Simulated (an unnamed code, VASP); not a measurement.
**Two plane-wave programs on ZrS2**

INCAR

```
SYSTEM = ZrS2
ALGO = Normal
DIPOL = 0.5 0.5 0.405
EDIFF = 1E-6
ENCUT = 400
GGA = PE
GGA_COMPAT = .False.
IDIPOL = 3
ISIF = 2
ISMEAR = 0
IVDW = 12
LASPH = .True.
LCHARG = .False.
LDIPOL = .True.
LREAL = .False.
LWAVE = .False.
NBANDS = 19
NELM = 120
NELMDL = -8
PREC = Accurate
SIGMA = 0.04
```

Contents of KPOINTS:

```
k-points
0
Gamma
  12 12 1
  0 0 0
```

Contents of POSCAR:

```
ZrS2
1.0
    3.5708954575      0.0000000000      0.0000000000
   -1.7854477287      3.0924861804      0.0000000000
    0.0000000000      0.0000000000     22.5000000000
S Zr
2 1
Direct
    0.3333333333      0.6666666667      0.3381617437
    0.6666666667      0.3333333333      0.4713760307
    0.0000000000      0.0000000000      0.4045188067
```

Input for the unnamed code:

```yaml
crystal:
  lattice:
    - [3.5708954575, 0.0, 0.0]
    - [-1.7854477287, 3.0924861804, 0.0]
    - [0.0, 0.0, 22.5]
  atoms:
    - { symbol: S, position: [0.3333333333, 0.6666666667, 0.3381617437] }
    - { symbol: Zr, position: [0.0, 0.0, 0.4045188067] }
    - { symbol: S, position: [0.6666666667, 0.3333333333, 0.4713760307] }
basis:
  ecutwfc: 420
kpoints:
  mp_grid: { grid: [12, 12, 1] }
hamiltonian:
  xc: pbe
  dispersion: d3bj
  pseudopotentials: { kind: paw, paw: { folder: soft_1 } }
scf:
  occupations: { method: gaussian, width: 0.04 }
  n_extra_bands: 7
  max_iter: 160
output:
  forces: true
  eigenvalues: true
  write_density: true
  write_potential: true
  elf: true
  volumetric_format: npy
efield:
  axis: 3
  dipole_correction: true
```

Alike in both runs: task single point; functional PBE; dispersion D3(BJ); k mesh 12 × 12 × 1; occupations gaussian, width 0.04 eV; no spin polarisation.

```csv
,VASP,unnamed code
version,VASP 6.6.1,unnamed code
potentials or method,"VASP PAW PBE potentials, release 64 (S, Zr_sv)","scalar-relativistic, plane waves, PAW"
plane-wave cutoff (eV),400,420
valence electrons in the cell,24,24
```

|  | VASP | unnamed code | unnamed code less VASP |
| --- | --- | --- | --- |
| gap on the k mesh at the Fermi level (eV) | 0.81 | 0.82 | +0.003 |
| least direct gap on the mesh (eV) | 1.65 | 1.64 | -0.005 |
| rms of the force components (eV/Å) | 0.045 | 0.047 | +0.0015 |

How long it took:

- unnamed code: 3.3 s of wall time on 2 threads of an Intel Xeon 6975P-C (Granite Rapids), started by `dft run input.yaml --threads 2 --pin off --max-ram 5120MiB --backend cpu --events-out ev --progress --plain --runs-dir out`.

Each time is that of a single run on a host shared with other jobs, which can slow it. A run may also have computed things that aren't shown. The unnamed code was a development build.
